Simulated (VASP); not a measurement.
Set up this calculation in VASP 6.6.1, as the native input.

```yaml
Task: relaxation of cell and atoms
Functional: LDA
Potentials_or_basis: VASP PAW LDA potentials, release 64 (Mg_sv, O)
Cutoff: 840 eV
k_mesh: 10 × 10 × 10
Occupations: gaussian, width 0.02 eV
Spin: no spin polarisation
Target_pressure: 0.61 GPa
Dipole_correction: no
Further_INCAR_settings: ALGO = Normal; EDIFF = 1e-07; IBRION = 2; EDIFFG = -0.002; NSW = 100; ISIF = 3
```

The structure of MgO lies in POSCAR:

```
MgO
1.0
    0.0000000000      2.1085000000      2.1085000000
    2.1085000000      0.0000000000      2.1085000000
    2.1085000000      2.1085000000      0.0000000000
Mg O
1 1
Direct
    0.0000000000      0.0000000000      0.0000000000
    0.5000000000      0.5000000000      0.5000000000
```

The input as run:

INCAR

```
SYSTEM = MgO
ALGO = Normal
EDIFF = 1E-7
EDIFFG = -0.002
ENCUT = 840
GGA_COMPAT = .False.
IBRION = 2
ISIF = 3
ISMEAR = 0
LASPH = .True.
LCHARG = .False.
LREAL = .False.
LWAVE = .False.
NELM = 120
NELMIN = 4
NSW = 100
PREC = Accurate
PSTRESS = 6.1
SIGMA = 0.02
```

KPOINTS

```
k-points
0
Gamma
  10 10 10
  0 0 0
```

Potentials or basis: VASP PAW LDA potentials, release 64 (Mg_sv, O).

Launch:

```bash
$ cat potpaw_LDA.64/Mg_sv/POTCAR potpaw_LDA.64/O/POTCAR > POTCAR
$ mpirun -np 1 vasp_std > vasp.out
```

It gave:

* Relaxed volume: 9.00 Å³/atom
* Relaxed cell: a = 2.942 Å, b = 2.942 Å, c = 2.942 Å, α = 60.00°, β = 60.00°, γ = 60.00°
* Space group after relaxing (to 0.1 Å): Fm-3m (No. 225)
* Energy change on relaxing (the run minimises the enthalpy): -6.5 meV/atom
* Ionic steps: 3
* Pressure after relaxing: 0.6 GPa
* Band gap on the k mesh: 5.03 eV

Caveat: the cell is relaxed towards a set pressure, so the run minimises the enthalpy, not the energy.

It took 45 s on 1 thread of AMD EPYC 7R13 Processor (Zen 3) (shared host), peak memory 0.12 GiB.
